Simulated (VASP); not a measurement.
# ReP in VASP: notebook, part 2 of 2

VASP 6.6.1.

## Step 3: Single point, r2SCAN (atoms moved at random and the cell strained at random)

Contents of POSCAR:

```
ReP
1.0
   -0.0430104659      2.4252190304      2.4089214530
    2.3962701245     -0.0372253437      2.4031363308
    2.4051397552      2.4283035389     -0.0460949743
Re P
1 1
Direct
    0.5117815562      0.5101720879      0.4929686804
   -0.0117815562     -0.0101720879      0.0070313196
```

Contents of INCAR.step1:

```
ALGO = Normal
EDIFF = 1E-4
ENCUT = 520
GGA = PE
ISMEAR = 0
LASPH = True
LCHARG = False
LREAL = False
LWAVE = True
NBANDS = 13
NELM = 100
PREC = Accurate
SIGMA = 0.05
```

Contents of INCAR.step2:

```
ALGO = Normal
EDIFF = 1E-7
ENCUT = 520
ISIF = 2
ISMEAR = 0
ISTART = 1
LASPH = True
LCHARG = False
LMIXTAU = True
LREAL = False
LWAVE = False
METAGGA = R2SCAN
NBANDS = 13
NELM = 100
PREC = Accurate
SIGMA = 0.05
```

Contents of KPOINTS:

```
k-points
0
Gamma
  12 12 12
```

Potentials or basis: VASP PAW PBE potentials, release 64 (Re, P).

Command:

```sh
> cat potpaw_PBE.64/Re/POTCAR potpaw_PBE.64/P/POTCAR > POTCAR
> cp INCAR.step1 INCAR
> mpirun -np 1 vasp_std > vasp.out
> cp INCAR.step2 INCAR
> mpirun -np 1 vasp_std > vasp.out
```

OUTCAR:

```text
EDIFF = 1E-7
   ENCUT = 520
   ISIF = 2
   ISMEAR = 0
   ISTART = 1
   LASPH = True
   LREAL = False
   METAGGA = R2SCAN
   NELM = 100
   PREC = Accurate

 ion  position               nearest neighbor table
   1  0.512  0.510  0.493-   2 2.32   2 2.41   2 2.43   2 2.44   2 2.47   2 2.54
   2  0.988  0.990  0.007-   1 2.32   1 2.41   1 2.43   1 2.44   1 2.47   1 2.54

  LATTYP: Found a triclinic cell.
 ALAT       =     5.9589371124
 B/A-ratio  =     0.5695479605
 C/A-ratio  =     0.5818264386
 COS(alpha) =     0.0028405791
 COS(beta)  =     0.2940772816
 COS(gamma) =     0.8640669093

  Lattice vectors:

 A1 = (   2.3874004938,  -2.5027542263,   4.8523676359)
 A2 = (   2.3962701245,  -0.0372253437,   2.4031363308)
 A3 = (  -2.4481502211,  -0.0030845085,   2.4550164273)

Analysis of symmetry for initial positions (statically):
=====================================================================
 Subroutine PRICEL returns:
 Original cell was already a primitive cell.

 Routine SETGRP: Setting up the symmetry group for a
 triclinic supercell.

[... 177 lines left out ...]
      2       6.0313      2.00000
      3       6.1301      2.00000
      4       6.3568      2.00000
      5       6.4654      2.00000
      6       6.6822      2.00000
      7       9.0748      2.00000
      8       9.1279      2.00000
      9       9.4409      0.01864
     10      16.6278      0.00000
     11      19.1267      0.00000
     12      23.5596      0.00000
     13      23.6762      0.00000
[... 354 lines left out ...]
  band No.  band energies     occupation
      1      -4.3946      2.00000
      2       2.3986      2.00000
      3       4.1032      2.00000
      4       4.8592      2.00000
      5       6.7282      2.00000
      6       8.1970      2.00000
      7       9.9376      0.00000
      8      11.7080      0.00000
      9      14.0103      0.00000
     10      16.5690      0.00000
     11      18.6703      0.00000
     12      19.7787      0.00000
     13      21.3654      0.00000

 [... further k-points ...]

------------------------ aborting loop because EDIFF is reached ----------------------------------------

  FORCE on cell =-STRESS in cart. coord.  units (eV):
  Direction    XX          YY          ZZ          XY          YZ          ZX
  --------------------------------------------------------------------------------------
  -------------------------------------------------------------------------------------
  Total        1.0569969      0.4514776      2.0149313     -0.2924257     -0.3988019     -0.4824300
  in kB       58.8650205     25.1431584    112.2131693    -16.2854277    -22.2096057    -26.8669218
  external PRESSURE =      65.4071160 kB  Pullay stress =       0.0000000 kB

 VOLUME and BASIS-vectors are now :
 -----------------------------------------------------------------------------
  energy-cutoff  :      520.00
  volume of cell :       28.77
      direct lattice vectors                 reciprocal lattice vectors
    -0.043010466  2.425219030  2.408921453    -0.202780726  0.204744850  0.205372906
     2.396270124 -0.037225344  2.403136331     0.207214446 -0.201320190  0.206381966
     2.405139755  2.428303539 -0.046094974     0.205699698  0.204239162 -0.201948246

 POSITION                                       TOTAL-FORCE (eV/Angst)
 -----------------------------------------------------------------------------------
      2.38616      2.41927      2.43613         0.032983      0.054211     -0.075210
      2.34630      2.37687      4.75891        -0.032983     -0.054211      0.075210
 -----------------------------------------------------------------------------------
    total drift:                               -0.000011     -0.000024      0.000020

  FREE ENERGIE OF THE ION-ELECTRON SYSTEM (eV)
  ---------------------------------------------------
  free  energy   TOTEN  =       -60.1114021238 eV

  energy  without entropy=      -60.1091581079  energy(sigma->0) =      -60.11028012
```

OUTCAR.step1:

```text
EDIFF = 1E-4
   ENCUT = 520
   GGA = PE
   ISMEAR = 0
   LASPH = True
[... 610 lines left out ...]
 -----------------------------------------------------------------------------------
      2.38616      2.41927      2.43613         0.019307      0.027862     -0.208145
      2.34630      2.37687      4.75891        -0.019307     -0.027862      0.208145
 -----------------------------------------------------------------------------------
    total drift:                                0.000045      0.000183      0.001541

  FREE ENERGIE OF THE ION-ELECTRON SYSTEM (eV)
  ---------------------------------------------------
  free  energy   TOTEN  =       -16.5321598575 eV

  energy  without entropy=      -16.5297776763  energy(sigma->0) =      -16.53096877
```

OSZICAR.step1:

```text
N       E                     dE             d eps       ncg     rms          rms(c)
DAV:   1     0.225756977323E+02    0.22576E+02   -0.56079E+03 37488   0.101E+03
DAV:   2    -0.164647384148E+02   -0.39040E+02   -0.36170E+02 38041   0.212E+02
DAV:   3    -0.174324254285E+02   -0.96769E+00   -0.96255E+00 31892   0.338E+01
DAV:   4    -0.174363778303E+02   -0.39524E-02   -0.39381E-02 34640   0.156E+00
DAV:   5    -0.174364626006E+02   -0.84770E-04   -0.84758E-04 31332   0.202E-01    0.318E+01
DAV:   6    -0.165975018735E+02    0.83896E+00   -0.34992E+00 38177   0.396E+01    0.995E+00
DAV:   7    -0.165493375967E+02    0.48164E-01   -0.23460E-01 38050   0.877E+00    0.724E+00
DAV:   8    -0.165324752739E+02    0.16862E-01   -0.40660E-02 38024   0.363E+00    0.359E-01
DAV:   9    -0.165321841716E+02    0.29110E-03   -0.12952E-03 35732   0.525E-01    0.240E-01
DAV:  10    -0.165321598575E+02    0.24314E-04   -0.28080E-04 24429   0.136E-01
   1 F= -.16532160E+02 E0= -.16530969E+02  d E =-.238218E-02
```

It took 23 min on 1 thread of AMD EPYC 7R13 (Zen 3), shared host; peak memory 0.43 GiB.

Results:

* Free energy: -60.1114 eV
* Pressure: 6.5 GPa
* Largest force: 0.098 eV/Å
* Band gap on the k mesh: zero (bands 6 and 7 overlap by 0.90 eV)

Forces in eV/Å, atoms in the order of the input:
```
Re   0.033  0.054 -0.075
P   -0.033 -0.054  0.075
```

Stress tensor (GPa, compression positive):
```
 5.89 -1.63 -2.69
-1.63  2.51 -2.22
-2.69 -2.22 11.22
```

Levels at points of the mesh, in eV from the Fermi level:
```
           k point  band 4  band 5  band 6  band 7  band 8  band 9
(0.00, 0.00, 0.00)   -3.00   -2.89   -2.68   -0.28   -0.23    0.08
(0.50, 0.00, 0.00)   -5.90   -0.38   -0.23    0.71    3.74    6.33
(0.00, 0.50, 0.00)   -5.91   -0.40   -0.19    0.74    3.69    6.42
(0.50, 0.50, 0.00)   -2.89   -2.64   -1.42    0.34    0.58    0.84
(0.00, 0.00, 0.50)   -5.87   -0.39   -0.26    0.69    3.72    6.28
(0.50, 0.00, 0.50)   -2.97   -2.47   -1.28    0.43    0.61    0.85
(0.00, 0.50, 0.50)   -3.03   -2.55   -1.25    0.39    0.59    0.86
(0.50, 0.50, 0.50)   -6.22   -0.18   -0.11    0.84    3.51    6.31
```

Caveat: the cell differs from its parent crystal (atoms moved at random and the cell strained at random); the stress differs along the axes, from 3 to 11 GPa; the PAW data sets were made with another functional, which shifts forces and pressure a little; spin-orbit coupling is left out, which moves the levels of the heavy elements.
